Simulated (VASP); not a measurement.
The system is Fe3Co.

```
Fe Co
1.0
     4.02358    0.00000    0.00000
     0.00000    4.02358    0.00000
     0.00000    0.00000    2.82771
Fe Co
3 1
Direct
  0.50000 0.50000 0.00000
  0.50000 0.00000 0.50000
  0.00000 0.50000 0.50000
  0.00000 0.00000 0.00000
```

Program: VASP 6.6.1. Alike in all runs: task single point; level r2SCAN; potentials or basis VASP PAW PBE potentials, release 64 (Fe, Co); spin collinear, ferromagnetic start; cell as given; cutoff (eV) 520.

**Question.** Order these runs on this cell by their pressure, lowest first.
A. k mesh 2 × 2 × 2; smearing gaussian 0.1 eV
B. k mesh 2 × 2 × 4; smearing gaussian 0.1 eV
C. k mesh 1 × 1 × 1; smearing gaussian 0.1 eV
D. k mesh 5 × 5 × 7; smearing gaussian 0.4 eV

**Answer.** D (0.5 GPa), C (6.4 GPa), B (8.1 GPa), A (10.1 GPa).

Caveats: some runs use coarse meshes; the PAW data sets were made with another functional, which shifts forces and pressure a little; so wide a smearing shifts energies and pressures (at least some runs).

Timing: 4 timed runs behind this (r2SCAN single point; inputs of 4 atoms) took 61 s to 6.9 min of wall time each, on one MPI rank of Intel Xeon 8259CL. Launch command of the longest: `mpirun -np 1 vasp_std > vasp.out`. The hosts were shared with other jobs, which can slow a run.
